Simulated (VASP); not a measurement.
# Zn14SnS16 (a cell with a defect) in VASP: single point with r2SCANh

Aim: the single point of Zn14SnS16 (a cell with a defect) with r2SCANh.

All numbers are computed with VASP 6.6.1; they aren't measurements. Logs are shortened: lines on timing, memory, paths and dates and some standing lists are left out, and cuts for length are marked.

### 1 The cell of the first run

The cell holds a defect, 31 atoms: a = 9.429 Å, b = 9.429 Å, c = 9.429 Å, α = 109.47°, β = 109.47°, γ = 109.47°.

### 2 Single point, r2SCANh

POSCAR

```
Zn14SnS16
1.0
   -5.4436607500      5.4436607500     -5.4436607500
    5.4436607500      5.4436607500      5.4436607500
    5.4436607500     -5.4436607500     -5.4436607500
Sn Zn S
1 14 16
Direct
    0.2495891400      0.4876914300      0.2483472300
   -0.0170386700      0.2168675500      0.7301125900
   -0.0014407100      0.4920412800      0.5073843800
   -0.0026314000      0.7515896600      0.2354650800
    0.2351749900     -0.0081552400      0.7429665900
    0.2485870400      0.2445742700      0.5002931400
    0.2367052200      0.7515914500     -0.0038756300
    0.4958439500      0.0026717900      0.4946077900
    0.5015396300      0.2445708000      0.2473440600
    0.5086196000      0.4920401600     -0.0026865700
    0.5049591900      0.7514912500      0.7690679900
    0.7442060900     -0.0081538900      0.2339380100
    0.7313554300      0.2168728800     -0.0182776900
    0.7574511300      0.5001269700      0.7562076300
    0.7703084800      0.7514859600      0.5037095600
   -0.0026769700     -0.0089531100      0.7569350500
   -0.0043079500      0.2401585900      0.4939338200
   -0.0102471600      0.4904866300      0.2457145600
   -0.0045115500      0.7499672000     -0.0057512600
    0.2458211400     -0.0076465700      0.4949545500
    0.2422367900      0.2292319500      0.2409909800
    0.2469515400      0.4904869100     -0.0114922500
    0.2469748700      0.7435365000      0.7469546400
    0.4961943000     -0.0076498700      0.2445836300
    0.4951728300      0.2401583400     -0.0055511500
    0.4984450800      0.4926160400      0.7469147700
    0.5065719500      0.7519846900      0.5053286400
    0.7581778100     -0.0089450100     -0.0039123900
    0.7465966900      0.2411884000      0.7453555500
    0.7481563000      0.4926144300      0.4972003000
    0.7481967300      0.7435351600      0.2457298000
```

INCAR.step1

```
SYSTEM = Zn14SnS16
ALGO = Normal ; EDIFF = 1E-5
ENCUT = 440 ; GGA = PE
GGA_COMPAT = .FALSE. ; ISIF = 2
ISMEAR = -1 ; LASPH = .TRUE.
LCHARG = .FALSE. ; LREAL = Auto
LWAVE = .TRUE. ; NBANDS = 160
NELM = 120 ; PREC = Accurate
SIGMA = 0.01
```

INCAR.step2

```
SYSTEM = Zn14SnS16
AEXX = 0.1 ; ALGO = Normal
EDIFF = 1E-6 ; ENCUT = 440
GGA_COMPAT = .FALSE. ; ISIF = 2
ISMEAR = -1 ; ISTART = 1
LASPH = .TRUE. ; LCHARG = .FALSE.
LHFCALC = .TRUE. ; LMIXTAU = .TRUE.
LREAL = Auto ; LWAVE = .FALSE.
METAGGA = R2SCAN ; NBANDS = 160
NELM = 120 ; PREC = Accurate
PRECFOCK = Fast ; SIGMA = 0.01
```

KPOINTS

```
k-points
0
G
  1 1 1
  0 0 0
```

Potentials or basis: VASP PAW PBE potentials, release 64 (Sn_d, Zn, S).

Started as:

```bash
$ cat potpaw_PBE.64/Sn_d/POTCAR potpaw_PBE.64/Zn/POTCAR potpaw_PBE.64/S/POTCAR > POTCAR
$ cp INCAR.step1 INCAR
$ mpirun -np 1 vasp_gam > vasp.out
$ cp INCAR.step2 INCAR
$ mpirun -np 1 vasp_gam > vasp.out
```

OUTCAR:

```text
SYSTEM = Zn14SnS16
   AEXX = 0.1
   EDIFF = 1E-6
   ENCUT = 440
   ISIF = 2
   ISMEAR = -1
   ISTART = 1
   LASPH = .TRUE.
   LHFCALC = .TRUE.
   LREAL = Auto
   METAGGA = R2SCAN
   NELM = 120
   PREC = Accurate
   PRECFOCK = Fast

 ion  position               nearest neighbor table
   1  0.250  0.488  0.248-  21 2.39  27 2.45  18 2.45  22 2.45
   2  0.983  0.217  0.730-  16 2.27  17 2.35  29 2.36  22 2.50
   3  0.999  0.492  0.507-  23 2.33  17 2.33  30 2.33  18 2.44
   4  0.997  0.752  0.235-  19 2.26  20 2.36  31 2.36  18 2.47
   5  0.235  0.992  0.743-  16 2.29  20 2.38  25 2.39  23 2.39
   6  0.249  0.245  0.500-  26 2.34  17 2.35  20 2.35  21 2.38
   7  0.237  0.752  0.996-  19 2.26  24 2.36  23 2.36  22 2.47
   8  0.496  0.003  0.495-  20 2.33  24 2.33  29 2.33  27 2.43
   9  0.502  0.245  0.247-  30 2.34  25 2.35  24 2.35  21 2.38
  10  0.509  0.492  0.997-  31 2.33  25 2.33  26 2.33  22 2.44
  11  0.505  0.751  0.769-  28 2.27  23 2.34  26 2.36  27 2.49
  12  0.744  0.992  0.234-  28 2.29  24 2.38  17 2.39  31 2.39
  13  0.731  0.217  0.982-  28 2.27  25 2.35  29 2.36  18 2.50
  14  0.757  0.500  0.756-  19 2.28  29 2.38  26 2.39  30 2.39
  15  0.770  0.751  0.504-  16 2.27  31 2.34  30 2.36  27 2.49
  16  0.997  0.991  0.757-   2 2.27  15 2.27   5 2.29
  17  0.996  0.240  0.494-   3 2.33   2 2.35   6 2.35  12 2.39
  18  0.990  0.490  0.246-   3 2.44   1 2.45   4 2.47  13 2.50
  19  0.995  0.750  0.994-   4 2.26   7 2.26  14 2.28
  20  0.246  0.992  0.495-   8 2.33   6 2.35   4 2.36   5 2.38
  21  0.242  0.229  0.241-   6 2.38   9 2.38   1 2.39
  22  0.247  0.490  0.989-  10 2.44   1 2.45   7 2.47   2 2.50
  23  0.247  0.744  0.747-   3 2.33  11 2.34   7 2.36   5 2.39
  24  0.496  0.992  0.245-   8 2.33   9 2.35   7 2.36  12 2.38
  25  0.495  0.240  0.994-  10 2.33  13 2.35   9 2.35   5 2.39
  26  0.498  0.493  0.747-  10 2.33   6 2.34  11 2.36  14 2.39
  27  0.507  0.752  0.505-   8 2.43   1 2.45  11 2.49  15 2.49
  28  0.758  0.991  0.996-  13 2.27  11 2.27  12 2.29
  29  0.747  0.241  0.745-   8 2.33  13 2.36   2 2.36  14 2.38
  30  0.748  0.493  0.497-   3 2.33   9 2.34  15 2.36  14 2.39
  31  0.748  0.744  0.246-  10 2.33  15 2.34   4 2.36  12 2.39

  LATTYP: Found a body centered cubic cell.
 ALAT       =    10.8873215000

  Lattice vectors:

 A1 = (  -5.4436607500,   5.4436607500,  -5.4436607500)
 A2 = (   5.4436607500,   5.4436607500,   5.4436607500)
 A3 = (   5.4436607500,  -5.4436607500,  -5.4436607500)

Analysis of symmetry for initial positions (statically):
=====================================================================
 Subroutine PRICEL returns:
 Original cell was already a primitive cell.

 Routine SETGRP: Setting up the symmetry group for a
 body centered cubic supercell.

 Subroutine GETGRP returns: Found  2 space group operations
 (whereof  1 operations were pure point group operations)
 out of a pool of 48 trial point group operations.

The static configuration has the point symmetry C_1 .
 The point group associated with its full space group is C_1h.

Analysis of symmetry for dynamics (positions and initial velocities):
=====================================================================
 Subroutine PRICEL returns:
 Original cell was already a primitive cell.

 Routine SETGRP: Setting up the symmetry group for a
 body centered cubic supercell.

 Subroutine GETGRP returns: Found  2 space group operations
 (whereof  1 operations were pure point group operations)
 out of a pool of 48 trial point group operations.

The dynamic configuration has the point symmetry C_1 .
 The point group associated with its full space group is C_1h.

 Subroutine INISYM returns: Found  2 space group operations
 (whereof  1 operations are pure point group operations),
 and found     1 'primitive' translations

----------------------------------------------------------------------------------------

                                     Primitive cell

  volume of cell :     645.2576

  direct lattice vectors                    reciprocal lattice vectors
    -5.443660750  5.443660750 -5.443660750     0.000000000  0.091849956 -0.091849956
     5.443660750  5.443660750  5.443660750     0.091849956  0.091849956  0.000000000
     5.443660750 -5.443660750 -5.443660750     0.091849956  0.000000000 -0.091849956

  length of vectors
     9.428696998  9.428696998  9.428696998     0.129895453  0.129895453  0.129895453

  position of ions in fractional coordinates (direct lattice)
     0.249589140  0.487691430  0.248347230
     0.982961330  0.216867550  0.730112590
     0.998559290  0.492041280  0.507384380
     0.997368600  0.751589660  0.235465080
     0.235174990  0.991844760  0.742966590
     0.248587040  0.244574270  0.500293140
[... 23 lines left out ...]
     0.748156300  0.492614430  0.497200300
     0.748196730  0.743535160  0.245729800

  ion indices of the primitive-cell ions
   primitive index   ion index
                 1           1
                 2           2
                 3           3
                 4           4
                 5           5
                 6           6
[... 23 lines left out ...]
                30          30
                31          31

----------------------------------------------------------------------------------------

 KPOINTS: k-points

Automatic generation of k-mesh.
 Grid dimensions read from file:
 generate k-points for:    1    1    1

 Generating k-lattice:

  Cartesian coordinates                     Fractional coordinates (reciprocal lattice)
     0.000000000  0.091849956 -0.091849956     1.000000000  0.000000000  0.000000000
     0.091849956  0.091849956  0.000000000     0.000000000  1.000000000  0.000000000
     0.091849956  0.000000000 -0.091849956     0.000000000  0.000000000  1.000000000

  Length of vectors
     0.129895453  0.129895453  0.129895453

  Shift w.r.t. Gamma in fractional coordinates (k-lattice)
     0.000000000  0.000000000  0.000000000

 Subroutine IBZKPT returns following result:
 ===========================================

 Found      1 irreducible k-points:

 Following reciprocal coordinates:
            Coordinates               Weight
  0.000000  0.000000  0.000000      1.000000
   k-points           NKPTS =      1   k-points in BZ     NKDIM =      1   number of bands    NBANDS=    160
   number of dos      NEDOS =    301   number of ions     NIONS =     31
   total plane-waves  NPLWV = 343000
   dimension x,y,z NGX =    70 NGY =   70 NGZ =   70
   dimension x,y,z NGXF=   140 NGYF=  140 NGZF=  140
   ions per type =               1  14  16
   NGX,Y,Z   is equivalent  to a cutoff of  12.34, 12.34, 12.34 a.u.
   NGXF,Y,Z  is equivalent  to a cutoff of  24.68, 24.68, 24.68 a.u.
 SYSTEM =  Zn14SnS16
   PREC   = accura    normal or accurate (medium, high low for compatibility)
   ISTART =      1    job   : 0-new  1-cont  2-samecut
   ICHARG =      0    charge: 1-file 2-atom 10-const
   ISPIN  =      1    spin polarized calculation?
   LNONCOLLINEAR =      F non collinear calculations
   LSORBIT =      F    spin-orbit coupling
   LASPH  =      T    aspherical Exc in radial PAW
   ENCUT  =  440.0 eV  32.34 Ry    5.69 a.u.  16.13 16.13 16.13*2*pi/ulx,y,z
   NELM   =    120;   NELMIN=  2; NELMDL=  0     # of ELM steps
   EDIFF  = 0.1E-05   stopping-criterion for ELM
   LREAL  =      T    real-space projection
   EDIFFG = 0.1E-04   stopping-criterion for IOM
   NSW    =      0    number of steps for IOM
   IBRION =     -1    ionic relax: 0-MD 1-quasi-New 2-CG
   NFREE  =      0    steps in history (QN), initial steepest desc. (CG)
   ISIF   =      2    stress and relaxation
   ISYM   =      3    0-nonsym 1-usesym 2-fastsym
   POTIM  = 0.5000    time-step for ionic-motion
   TEBEG  =    0.0;   TEEND  =   0.0 temperature during run
   PSTRESS=    0.0 pullay stress
   NELECT =     278.0000    total number of electrons
   NUPDOWN=      -1.0000    fix difference up-down
   EMIN   =  10.00;   EMAX   =-10.00  energy-range for DOS
   EFERMI =   0.00;   METHOD = LEGACY
   ISMEAR =    -1;   SIGMA  =   0.01  broadening in eV -4-tet -1-fermi 0-gaus
   EFERMI_NEDOS =   21; number of points for ismear=-14 and -15
   IALGO  =     38    algorithm
   IMIX   =      1    mixing-type and parameters
     AMIX     =   0.40;   BMIX     =  1.00
     AMIX_MAG =   1.60;   BMIX_MAG =  1.00
  volume/ion in A,a.u.               =      20.81       140.46
  Fermi-wavevector in a.u.,A,eV,Ry     =   1.236456  2.336563 20.800910  1.528824
  Thomas-Fermi vector in A             =   2.371064
   LORBIT       =      0    0 simple, 1 ext, 2 COOP (PROOUT), +10 PAW based schemes
   METAGGA = R2SCAN    functional components
   LHFCALC =     T    Hartree Fock is set to
   PRECFOCK=fast      Normal, Fast or Accurate (Low or Medium for compatibility)
   ENCUT4O =  -1.0   cutoff for four orbital integrals eV
   NKREDX  =     1    reduce k-point grid by
   NKREDY  =     1    reduce k-point grid by
   NKREDZ  =     1    reduce k-point grid by
   AEXX    =    0.1000 exact exchange contribution
   HFSCREEN=    0.0000 screening length (either q_TF or 0.3 A-1)
   HFSCREENC=   0.0000 screening length for correlation (either q_TF or 0.3 A-1)
   ENCUTFOCK=  -1.0 apply spherical cutoff to Coloumb kernel
   IVDW    =     0    specifies the selected vdW correction
   LEPSILON=     F    determine dielectric tensor
   LRPA    =     F    only Hartree local field effects (RPA)
 non-spin polarized calculation
  energy-cutoff  :      440.00
  volume of cell :      645.26
 maximum number of plane-waves:      6786
 NGX is ok and might be reduce to    70
  NGX = 36; NGY = 36; NGZ = 36

 number of electron     278.0000034 magnetization

 Free energy of the ion-electron system (eV)
  ---------------------------------------------------
  ext. energy  EPLUGINS =         0.00000000
  ---------------------------------------------------
  free energy    TOTEN  =      -299.11075797 eV

  energy without entropy =     -299.11075797  energy(sigma->0) =     -299.11075797

 E-fermi :   1.9236     XC(G=0):  -9.1705

 val. band max:        1.6582283751   @ k =   0.0000   0.0000   0.0000
 cond. band min:       4.0130268256   @ k =   0.0000   0.0000   0.0000
 fundamental gap:      2.3547984505
 Fermi energy:         1.9235976842

 k-point     1 :       0.0000    0.0000    0.0000
  band No.  band energies     occupation
      1     -21.7678      2.00000
      2     -21.7675      2.00000
      3     -21.7523      2.00000
      4     -21.6598      2.00000
      5     -21.6523      2.00000
      6     -12.8432      2.00000
[... 143 lines left out ...]
    150       7.0843      0.00000
    151       7.3694      0.00000
 [bands above 151 left out]

------------------------ aborting loop because EDIFF is reached ----------------------------------------

  FORCE on cell =-STRESS in cart. coord.  units (eV):
  Direction    XX          YY          ZZ          XY          YZ          ZX
  --------------------------------------------------------------------------------------
  -------------------------------------------------------------------------------------
  Total       -6.5431719     -6.5431719     -6.7041539      0.1165618      0.0330716      0.0330741
  in kB      -16.2467226    -16.2467226    -16.6464415      0.2894234      0.0821169      0.0821231
  external PRESSURE =     -16.3799622 kB  Pullay stress =       0.0000000 kB

 VOLUME and BASIS-vectors are now :
 -----------------------------------------------------------------------------
  energy-cutoff  :      440.00
  volume of cell :      645.26
      direct lattice vectors                 reciprocal lattice vectors
    -5.443660750  5.443660750 -5.443660750     0.000000000  0.091849956 -0.091849956
     5.443660750  5.443660750  5.443660750     0.091849956  0.091849956  0.000000000
     5.443660750 -5.443660750 -5.443660750     0.091849956  0.000000000 -0.091849956

 POSITION                                       TOTAL-FORCE (eV/Angst)
 -----------------------------------------------------------------------------------
      2.64807      2.66159     -0.05577        -0.033816     -0.033816      0.001788
     -0.19587      2.55698     -8.14484        -0.021298     -0.045204     -0.011215
      0.00472      5.35230     -5.51934         0.020097     -0.007177     -0.012633
     -0.05615      8.23894     -2.61973         0.006937      0.034689      0.047362
      8.16351      2.63502      0.07460         0.027251     -0.017921      0.013571
      2.70158     -0.03882     -2.74527        -0.015316     -0.017539     -0.006721
[... 23 lines left out ...]
      1.31551      4.04775     -4.09767        -0.020872      0.007820      0.009330
      1.31229      6.78281     -1.36305        -0.007495     -0.023630     -0.006083
 -----------------------------------------------------------------------------------
    total drift:                               -0.007700     -0.001380     -0.013809

  FREE ENERGIE OF THE ION-ELECTRON SYSTEM (eV)
  ---------------------------------------------------
  free  energy   TOTEN  =      -299.1107579744 eV

  energy  without entropy=     -299.1107579744  energy(sigma->0) =     -299.11075797
```

Wall time 32 min (1 thread of Intel Xeon 8259CL, shared host); peak memory 0.88 GiB.

What came out:

```
Free energy            : -299.1108 eV
Pressure               : -1.6 GPa
Largest force          : 0.304 eV/Å
Band gap on the k mesh : 2.35 eV
```

Forces in eV/Å, atoms in the order of the input:
```
Sn  -0.034 -0.034  0.002
Zn  -0.021 -0.045 -0.011
Zn   0.020 -0.007 -0.013
Zn   0.007  0.035  0.047
Zn   0.027 -0.018  0.014
Zn  -0.015 -0.018 -0.007
Zn   0.035  0.007  0.047
Zn   0.012  0.012  0.016
Zn  -0.018 -0.015 -0.007
Zn  -0.007  0.020 -0.013
Zn   0.025  0.020 -0.045
Zn  -0.018  0.027  0.014
Zn  -0.045 -0.021 -0.011
Zn   0.032  0.032 -0.016
Zn   0.020  0.025 -0.045
S   -0.109  0.117  0.118
S    0.021  0.010 -0.009
S   -0.117  0.134 -0.136
S   -0.097 -0.097 -0.124
S   -0.008  0.007 -0.008
S    0.210  0.210  0.060
S    0.134 -0.117 -0.136
S   -0.024 -0.007 -0.006
S    0.007 -0.008 -0.008
S    0.010  0.021 -0.009
S    0.008 -0.021  0.009
S   -0.136 -0.136  0.145
S    0.117 -0.109  0.118
S   -0.008 -0.008  0.010
S   -0.021  0.008  0.009
S   -0.007 -0.024 -0.006
```

Caveat: the k points lie up to 0.82 Å⁻¹ apart; the PAW data sets were made with another functional, which shifts forces and pressure a little; spin-orbit coupling is left out, which moves the levels of the heavy elements.
